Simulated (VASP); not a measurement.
# Cr (P6_3/mmc) in VASP: notebook

Cr is run at these levels: r2SCAN; tasks: single point, relaxation of cell and atoms.

Everything below comes from runs of VASP 6.6.1. Logs are shortened: lines on timing, memory, paths and dates and some standing lists are left out, and cuts for length are marked.

### 1 The cell of the first run

It takes space group P6_3/mmc (No. 194, hexagonal). Conventional cell: a = 2.594 Å, b = 2.594 Å, c = 8.125 Å, α = 90.00°, β = 90.00°, γ = 120.00°. Cr (site symmetry 3m) has 10 Cr at 2.06 to 2.59 Å within 2.7 Å.

This isn't the form of Cr at room conditions, which is bcc.

### 2 Single point, r2SCAN

POSCAR

```
Cr
1.0
    2.5944545698      0.0000000000      0.0000000000
   -1.2972272849      2.2468635664      0.0000000000
    0.0000000000      0.0000000000      8.1248819209
Cr
4
Direct
    0.3333333333      0.6666666667      0.3769949952
    0.6666666667      0.3333333333      0.8769949952
    0.6666666667      0.3333333333      0.6230050048
    0.3333333333      0.6666666667      0.1230050048
```

INCAR.step1

```
SYSTEM = Cr
ALGO = Normal
EDIFF = 1E-4
ENCUT = 520
GGA = PE
ISMEAR = 0
LASPH = .TRUE.
LCHARG = .FALSE.
LREAL = .FALSE.
LWAVE = .TRUE.
NBANDS = 32
NELM = 100
PREC = Accurate
SIGMA = 0.1
```

INCAR.step2

```
SYSTEM = Cr
ALGO = Normal
EDIFF = 1E-6
ENCUT = 520
ISIF = 2
ISMEAR = 0
ISTART = 1
LASPH = .TRUE.
LCHARG = .TRUE.
LELF = .TRUE.
LMIXTAU = .TRUE.
LREAL = .FALSE.
LVHAR = .TRUE.
LWAVE = .FALSE.
METAGGA = R2SCAN
NBANDS = 32
NELM = 100
PREC = Accurate
SIGMA = 0.1
```

KPOINTS

```
k-points
0
G
  21 21 6
  0 0 0
```

Potentials or basis: VASP PAW PBE potentials, release 64 (Cr_pv).

Started as:

```bash
cat potpaw_PBE.64/Cr_pv/POTCAR > POTCAR
cp INCAR.step1 INCAR
mpirun -np 1 vasp_std > vasp.out
cp INCAR.step2 INCAR
mpirun -np 1 vasp_std > vasp.out
```

OUTCAR:

```text
SYSTEM = Cr
   EDIFF = 1E-6
   ENCUT = 520
   ISIF = 2
   ISMEAR = 0
   ISTART = 1
   LASPH = .TRUE.
   LREAL = .FALSE.
   METAGGA = R2SCAN
   NELM = 100
   PREC = Accurate

 ion  position               nearest neighbor table
   1  0.333  0.667  0.377-   4 2.06   3 2.50   3 2.50   3 2.50
   2  0.667  0.333  0.877-   3 2.06   4 2.50   4 2.50   4 2.50
   3  0.667  0.333  0.623-   2 2.06   1 2.50   1 2.50   1 2.50
   4  0.333  0.667  0.123-   1 2.06   2 2.50   2 2.50   2 2.50

  LATTYP: Found a hexagonal cell.
 ALAT       =     2.5944545698
 C/A-ratio  =     3.1316339147

  Lattice vectors:

 A1 = (   2.5944545698,   0.0000000000,   0.0000000000)
 A2 = (  -1.2972272849,   2.2468635664,   0.0000000000)
 A3 = (   0.0000000000,   0.0000000000,   8.1248819209)

Analysis of symmetry for initial positions (statically):
=====================================================================
 Subroutine PRICEL returns:
 Original cell was already a primitive cell.

 Routine SETGRP: Setting up the symmetry group for a
 hexagonal supercell.

 Subroutine GETGRP returns: Found 24 space group operations
 (whereof 12 operations were pure point group operations)
 out of a pool of 24 trial point group operations.

The static configuration has the point symmetry D_3d.
 The point group associated with its full space group is D_6h.

Analysis of symmetry for dynamics (positions and initial velocities):
=====================================================================
 Subroutine PRICEL returns:
 Original cell was already a primitive cell.

 Routine SETGRP: Setting up the symmetry group for a
 hexagonal supercell.

 Subroutine GETGRP returns: Found 24 space group operations
 (whereof 12 operations were pure point group operations)
 out of a pool of 24 trial point group operations.

The dynamic configuration has the point symmetry D_3d.
 The point group associated with its full space group is D_6h.

 Subroutine INISYM returns: Found 24 space group operations
 (whereof 12 operations are pure point group operations),
 and found     1 'primitive' translations

----------------------------------------------------------------------------------------

                                     Primitive cell

[... 90 lines left out ...]
   LSORBIT =      F    spin-orbit coupling
   LASPH  =      T    aspherical Exc in radial PAW
   ENCUT  =  520.0 eV  38.22 Ry    6.18 a.u.   4.82  4.82 15.11*2*pi/ulx,y,z
   NELM   =    100;   NELMIN=  2; NELMDL=  0     # of ELM steps
   EDIFF  = 0.1E-05   stopping-criterion for ELM
   LREAL  =      F    real-space projection
   EDIFFG = 0.1E-04   stopping-criterion for IOM
   NSW    =      0    number of steps for IOM
   IBRION =     -1    ionic relax: 0-MD 1-quasi-New 2-CG
   NFREE  =      0    steps in history (QN), initial steepest desc. (CG)
   ISIF   =      2    stress and relaxation
   ISYM   =      2    0-nonsym 1-usesym 2-fastsym
   POTIM  = 0.5000    time-step for ionic-motion
   TEBEG  =    0.0;   TEEND  =   0.0 temperature during run
   PSTRESS=    0.0 pullay stress
   NELECT =      48.0000    total number of electrons
   NUPDOWN=      -1.0000    fix difference up-down
   EMIN   =  10.00;   EMAX   =-10.00  energy-range for DOS
   EFERMI =   0.00;   METHOD = LEGACY
   ISMEAR =     0;   SIGMA  =   0.10  broadening in eV -4-tet -1-fermi 0-gaus
   EFERMI_NEDOS =   21; number of points for ismear=-14 and -15
   IALGO  =     38    algorithm
   IMIX   =      4    mixing-type and parameters
     AMIX     =   0.40;   BMIX     =  1.00
     AMIX_MAG =   1.60;   BMIX_MAG =  1.00
  volume/ion in A,a.u.               =      11.84        79.91
  Fermi-wavevector in a.u.,A,eV,Ry     =   1.644404  3.107474 36.791050  2.704066
  Thomas-Fermi vector in A             =   2.734376
   LORBIT       =      0    0 simple, 1 ext, 2 COOP (PROOUT), +10 PAW based schemes
   METAGGA = R2SCAN    functional components
   LHFCALC =     F    Hartree Fock is set to
   AEXX    =    0.0000 exact exchange contribution
   IVDW    =     0    specifies the selected vdW correction
   LEPSILON=     F    determine dielectric tensor
   LRPA    =     F    only Hartree local field effects (RPA)
 non-spin polarized calculation
 Gauss-broadening in eV      SIGMA  =   0.10
  energy-cutoff  :      520.00
  volume of cell :       47.36
 maximum number of plane-waves:      1299
 NGX is ok and might be reduce to    20
   NGX =  9   NGY =  9   NGZ = 31

 number of electron      48.0000014 magnetization

 Free energy of the ion-electron system (eV)
  ---------------------------------------------------
  ext. energy  EPLUGINS =         0.00000000
  ---------------------------------------------------
  free energy    TOTEN  =       -56.22227145 eV

  energy without entropy =      -56.19169024  energy(sigma->0) =      -56.20698085

 E-fermi :  10.6125     XC(G=0): -14.6957

 val. band max:       10.6106364977   @ k =   0.4286   0.0476   0.3333
 cond. band min:      10.6125503753   @ k =   0.2857   0.0952   0.1667
 fundamental gap:      0.0019138776
 Fermi energy:        10.6125459608

 k-point     1 :       0.0000    0.0000    0.0000
  band No.  band energies     occupation
      1     -34.9542      2.00000
      2     -34.4514      2.00000
      3     -33.6609      2.00000
      4     -33.6609      2.00000
      5     -33.5816      2.00000
      6     -33.5816      2.00000
[... 829 lines left out ...]
     31      12.0569      0.00000
     32      12.3523      0.00000

 [... further k-points ...]

------------------------ aborting loop because EDIFF is reached ----------------------------------------

  FORCE on cell =-STRESS in cart. coord.  units (eV):
  Direction    XX          YY          ZZ          XY          YZ          ZX
  --------------------------------------------------------------------------------------
  -------------------------------------------------------------------------------------
  Total        0.0935733      0.0935733      1.0746797     -0.0000000      0.0000000      0.0000000
  in kB        3.1653574      3.1653574     36.3537988     -0.0000000      0.0000000      0.0000000
  external PRESSURE =      14.2281712 kB  Pullay stress =       0.0000000 kB

 VOLUME and BASIS-vectors are now :
 -----------------------------------------------------------------------------
  energy-cutoff  :      520.00
  volume of cell :       47.36
      direct lattice vectors                 reciprocal lattice vectors
     2.594454570  0.000000000  0.000000000     0.385437468  0.222532426  0.000000000
    -1.297227285  2.246863566  0.000000000     0.000000000  0.445064852  0.000000000
     0.000000000  0.000000000  8.124881921     0.000000000  0.000000000  0.123078712

 POSITION                                       TOTAL-FORCE (eV/Angst)
 -----------------------------------------------------------------------------------
     -0.00000      1.49791      3.06304        -0.000000      0.000000      0.253773
      1.29723      0.74895      7.12548         0.000000     -0.000000      0.253773
      1.29723      0.74895      5.06184         0.000000     -0.000000     -0.253773
     -0.00000      1.49791      0.99940        -0.000000      0.000000     -0.253773
 -----------------------------------------------------------------------------------
    total drift:                               -0.000000      0.000000     -0.000000

  FREE ENERGIE OF THE ION-ELECTRON SYSTEM (eV)
  ---------------------------------------------------
  free  energy   TOTEN  =       -56.2222714539 eV

  energy  without entropy=      -56.1916902412  energy(sigma->0) =      -56.20698085
```

It took 21 min on 1 thread of Intel Xeon Platinum 8259CL at 2.50GHz (Skylake/Cascade Lake), shared host; peak memory 0.33 GiB.

Results:

```yaml
Free_energy: -56.2223 eV
Pressure: 1.4 GPa
Largest_force: 0.254 eV/Å
Band_gap_on_the_k_mesh: zero (bands 24 and 25 overlap by 0.82 eV)
```

Forces on the atoms (eV/Å):
```
Cr   0.000  0.000  0.254
Cr   0.000  0.000  0.254
Cr   0.000  0.000 -0.254
Cr   0.000  0.000 -0.254
```

Caveat: the PAW data sets were made with another functional, which shifts forces and pressure a little; the run has no spin polarisation. Spin polarisation is off, so any magnetic state and its effect on volume and gap are missing.

### 3 Single point, r2SCAN

POSCAR

```
Cr
1.0
    2.5852652528      0.0000000000      0.0000000000
   -1.2926326264      2.2389053844      0.0000000000
    0.0000000000      0.0000000000      8.1825857152
Cr
4
Direct
    0.3333333333      0.6666666667      0.3774188450
    0.6666666667      0.3333333333      0.8774188450
    0.6666666667      0.3333333333      0.6225811550
    0.3333333333      0.6666666667      0.1225811550
```

INCAR.step1

```
PREC = Accurate ; ENCUT = 520
ISMEAR = 0 ; SIGMA = 0.1
LREAL = False ; LASPH = True
NELM = 80 ; NBANDS = 32
GGA = PE ; ALGO = Normal
EDIFF = 1E-4 ; LWAVE = True
LCHARG = False
```

INCAR.step2

```
PREC = Accurate ; ENCUT = 520
EDIFF = 1E-6 ; ISMEAR = 0
SIGMA = 0.1 ; LREAL = False
LASPH = True ; NELM = 80
ALGO = Normal ; ISIF = 2
LWAVE = False ; LCHARG = True
METAGGA = R2SCAN ; LMIXTAU = True
LELF = True ; LVHAR = True
NBANDS = 32 ; ISTART = 1
```

KPOINTS

```
Automatic mesh
0
Gamma
  9 9 2
```

Potentials or basis: VASP PAW PBE potentials, release 64 (Cr_pv).

Started as:

```bash
cat potpaw_PBE.64/Cr_pv/POTCAR > POTCAR
cp INCAR.step1 INCAR
mpirun -np 1 vasp_std > vasp.out
cp INCAR.step2 INCAR
mpirun -np 1 vasp_std > vasp.out
```

Wall time 82 s (1 thread of Intel Xeon 6975P-C (Granite Rapids), shared host); peak memory 0.18 GiB.

It converged, with:

```
Free energy            : -56.2690 eV
Pressure               : 1.2 GPa
Largest force          : 0.194 eV/Å
Band gap on the k mesh : zero (bands 24 and 25 overlap by 0.86 eV)
```

Forces in eV/Å, atoms in the order of the input:
```
Cr   0.000  0.000  0.194
Cr   0.000  0.000  0.194
Cr   0.000  0.000 -0.194
Cr   0.000  0.000 -0.194
```

Stress tensor (GPa, compression positive):
```
0.44 0.00 0.00
0.00 0.44 0.00
0.00 0.00 2.80
```

Levels at points of the mesh, in eV from the Fermi level:
| k point | band 21 | band 22 | band 23 | band 24 | band 25 | band 26 | band 27 | band 28 |
| --- | --- | --- | --- | --- | --- | --- | --- | --- |
| (0.00, 0.00, 0.00) | -0.81 | -0.81 | -0.21 | -0.21 | -0.03 | -0.03 | 0.36 | 0.36 |
| (0.00, 0.00, 0.50) | -0.69 | -0.69 | -0.37 | -0.37 | -0.37 | -0.37 | 0.26 | 0.26 |

Caveat: the k points lie up to 0.38 Å⁻¹ apart, too coarse for converged energies and pressures of a metal; the PAW data sets were made with another functional, which shifts forces and pressure a little; the run has no spin polarisation. Spin polarisation is off, so any magnetic state and its effect on volume and gap are missing.

### 4 Single point, r2SCAN, collinear spin

POSCAR

```
Cr
1.0
    2.5840033398      0.0000000000      0.0000000000
   -1.2920016699      2.2378125357      0.0000000000
    0.0000000000      0.0000000000      8.1791223164
Cr
4
Direct
    0.3333333333      0.6666666667      0.3778277944
    0.6666666667      0.3333333333      0.8778277944
    0.6666666667      0.3333333333      0.6221722056
    0.3333333333      0.6666666667      0.1221722056
```

INCAR.step1

```
ALGO     = Normal         # electronic algorithm
EDIFF    = 1E-4           # SCF threshold, eV
ENCUT    = 520            # plane-wave cutoff, eV
GGA      = PE             # functional
ISMEAR   = 0              # smearing method
ISPIN    = 2              # spin polarisation
LASPH    = T              # aspherical terms in the spheres
LCHARG   = F              # write CHGCAR
LMAXMIX  = 4              # l up to which the mixer works
LREAL    = F              # projectors in reciprocal space
LWAVE    = T              # write WAVECAR
MAGMOM   = 0.08 0.08 0.08 0.08 # initial moments
NBANDS   = 36             # bands
NELM     = 150            # most SCF steps
PREC     = Accurate       # precision mode
SIGMA    = 0.1            # smearing width, eV
```

INCAR.step2

```
ALGO     = Normal         # electronic algorithm
EDIFF    = 1E-6           # SCF threshold, eV
ENCUT    = 520            # plane-wave cutoff, eV
ISIF     = 2              # what is computed and relaxed
ISMEAR   = 0              # smearing method
ISPIN    = 2              # spin polarisation
ISTART   = 1            
LASPH    = T              # aspherical terms in the spheres
LCHARG   = T              # write CHGCAR
LELF     = T              # ELF
LMAXMIX  = 4              # l up to which the mixer works
LMIXTAU  = T            
LORBIT   = 11             # projections on sites
LREAL    = F              # projectors in reciprocal space
LVHAR    = T            
LWAVE    = F              # write WAVECAR
MAGMOM   = 0.08 0.08 0.08 0.08 # initial moments
METAGGA  = R2SCAN         # meta-GGA
NBANDS   = 36             # bands
NELM     = 150            # most SCF steps
PREC     = Accurate       # precision mode
SIGMA    = 0.1            # smearing width, eV
```

KPOINTS

```
k-points
0
Gamma
  6 6 4
```

Started as:

```bash
cat potpaw_PBE.64/Cr_pv/POTCAR > POTCAR
cp INCAR.step1 INCAR
mpirun -np 1 vasp_std > vasp.out
cp INCAR.step2 INCAR
mpirun -np 1 vasp_std > vasp.out
```

It took 2.2 min on 1 thread of Intel Xeon 6975P-C (Granite Rapids), shared host; peak memory 0.21 GiB.

Results (log left out):

| Property | Result |
| --- | --- |
| Free energy | -56.2856 eV |
| Pressure | 1.1 GPa |
| Largest force | 0.172 eV/Å |
| Band gap on the k mesh | zero (filled and empty bands overlap) |
| Net moment | 0.00 μB per cell |
| Valence electrons inside the program's atomic spheres | Cr 11.33 |

Forces in eV/Å, atoms in the order of the input:
```
Cr   0.000  0.000  0.172
Cr   0.000  0.000  0.172
Cr   0.000  0.000 -0.172
Cr   0.000  0.000 -0.172
```

Stress tensor (GPa, compression positive):
```
0.34 0.00 0.00
0.00 0.34 0.00
0.00 0.00 2.74
```

Levels at points of the mesh, in eV from the Fermi level:
Spin up:
```csv
k point,band 20,band 21,band 22,band 23,band 24,band 25,band 26,band 27,band 28,band 29
"(0.00, 0.00, 0.00)",-0.74,-0.73,-0.73,-0.14,-0.14,0.04,0.04,0.45,0.45,0.48
"(0.50, 0.00, 0.00)",-1.75,-1.58,-1.07,0.23,0.59,0.79,0.90,2.40,2.54,2.64
"(0.00, 0.00, 0.50)",-0.61,-0.61,-0.61,-0.31,-0.31,-0.31,-0.31,0.34,0.34,0.81
"(0.50, 0.00, 0.50)",-1.84,-0.59,-0.59,-0.31,-0.31,1.26,1.26,2.23,2.23,2.50
```
Spin down:
```csv
k point,band 22,band 23,band 24,band 25,band 26,band 27
"(0.00, 0.00, 0.00)",-0.73,-0.14,-0.14,0.04,0.04,0.45
"(0.50, 0.00, 0.00)",-1.07,0.23,0.59,0.79,0.90,2.40
"(0.00, 0.00, 0.50)",-0.61,-0.31,-0.31,-0.31,-0.31,0.34
"(0.50, 0.00, 0.50)",-0.59,-0.31,-0.31,1.26,1.26,2.23
```

Caveat: the k points lie up to 0.47 Å⁻¹ apart, too coarse for converged energies and pressures of a metal; the PAW data sets were made with another functional, which shifts forces and pressure a little.

### 5 Single point, r2SCAN, collinear spin, ferromagnetic start

This run uses another cell than the first one, of 13.31 Å³/atom.

POSCAR

```
Cr
1.0
    3.3400679813      0.0000000000      0.0000000000
   -1.6700339906      2.8925837222      0.0000000000
    0.0000000000      0.0000000000      5.5111121691
Cr
4
Direct
    0.3333333333      0.6666666667      0.4375000000
    0.6666666667      0.3333333333      0.9375000000
    0.6666666667      0.3333333333      0.5625000000
    0.3333333333      0.6666666667      0.0625000000
```

INCAR.step1

```
SYSTEM = Cr
ALGO     = Normal         ! electronic algorithm
EDIFF    = 1E-4           ! SCF threshold, eV
ENCUT    = 520            ! plane-wave cutoff, eV
GGA      = PE             ! functional
ISMEAR   = 0              ! smearing method
ISPIN    = 2              ! spin polarisation
LASPH    = .True.         ! aspherical terms in the spheres
LCHARG   = .False.        ! write CHGCAR
LMAXMIX  = 4              ! l up to which the mixer works
LREAL    = .False.        ! projectors in reciprocal space
LWAVE    = .True.         ! write WAVECAR
MAGMOM   = 3 3 3 3        ! initial moments
NBANDS   = 36             ! bands
NELM     = 150            ! most SCF steps
PREC     = Accurate       ! precision mode
SIGMA    = 0.1            ! smearing width, eV
```

INCAR.step2

```
SYSTEM = Cr
ALGO     = Normal         ! electronic algorithm
EDIFF    = 1E-6           ! SCF threshold, eV
ENCUT    = 520            ! plane-wave cutoff, eV
ISIF     = 2              ! what is computed and relaxed
ISMEAR   = 0              ! smearing method
ISPIN    = 2              ! spin polarisation
ISTART   = 1            
LASPH    = .True.         ! aspherical terms in the spheres
LCHARG   = .False.        ! write CHGCAR
LMAXMIX  = 4              ! l up to which the mixer works
LMIXTAU  = .True.       
LORBIT   = 11             ! projections on sites
LREAL    = .False.        ! projectors in reciprocal space
LWAVE    = .False.        ! write WAVECAR
MAGMOM   = 3 3 3 3        ! initial moments
METAGGA  = R2SCAN         ! meta-GGA
NBANDS   = 36             ! bands
NELM     = 150            ! most SCF steps
PREC     = Accurate       ! precision mode
SIGMA    = 0.1            ! smearing width, eV
```

KPOINTS

```
k-points
0
Gamma
  6 6 4
  0 0 0
```

Started as:

```bash
cat potpaw_PBE.64/Cr_pv/POTCAR > POTCAR
cp INCAR.step1 INCAR
mpirun -np 1 vasp_std > vasp.out
cp INCAR.step2 INCAR
mpirun -np 1 vasp_std > vasp.out
```

It took 2.4 min on 1 thread of Intel Xeon 6975P-C (Granite Rapids), shared host; peak memory 0.25 GiB.

It converged, with:

```
Free energy                                           : -49.1694 eV
Pressure                                              : 31.5 GPa
Largest force                                         : 0.702 eV/Å
Band gap on the k mesh                                : zero (filled and empty bands overlap)
Net moment                                            : 0.00 μB per cell
Valence electrons inside the program's atomic spheres : Cr 11.74
```

Forces in eV/Å, atoms in the order of the input:
```
Cr   0.000  0.000 -0.702
Cr   0.000  0.000 -0.702
Cr   0.000  0.000  0.702
Cr   0.000  0.000  0.702
```

Stress tensor (GPa, compression positive):
```
31.50  0.00  0.00
 0.00 31.50  0.00
 0.00  0.00 31.63
```

Levels at points of the mesh, in eV from the Fermi level:
Spin up:
```
           k point  band 20  band 21  band 22  band 23  band 24  band 25  band 26  band 27  band 28  band 29
(0.00, 0.00, 0.00)    -1.68    -1.30    -1.30    -0.90    -0.90     0.08     1.01     1.01     1.43     2.19
(0.50, 0.00, 0.00)    -1.23    -0.68    -0.40    -0.25     0.06     0.54     0.73     1.02     2.30     2.40
(0.00, 0.00, 0.50)    -1.64    -1.64    -1.64    -1.18    -1.18    -0.18    -0.18     1.78     1.78     1.78
(0.50, 0.00, 0.50)    -1.53    -0.98    -0.98    -0.91    -0.91     0.23     0.23     1.92     1.92     3.18
```
Spin down:
| k point | band 22 | band 23 | band 24 | band 25 | band 26 | band 27 |
| --- | --- | --- | --- | --- | --- | --- |
| (0.00, 0.00, 0.00) | -1.30 | -0.90 | -0.90 | 0.08 | 1.01 | 1.01 |
| (0.50, 0.00, 0.00) | -0.40 | -0.25 | 0.06 | 0.54 | 0.73 | 1.02 |
| (0.00, 0.00, 0.50) | -1.64 | -1.18 | -1.18 | -0.18 | -0.18 | 1.78 |
| (0.50, 0.00, 0.50) | -0.98 | -0.91 | -0.91 | 0.23 | 0.23 | 1.92 |

Caveat: the k points lie up to 0.36 Å⁻¹ apart; the PAW data sets were made with another functional, which shifts forces and pressure a little.

[end of part 1 of 2]
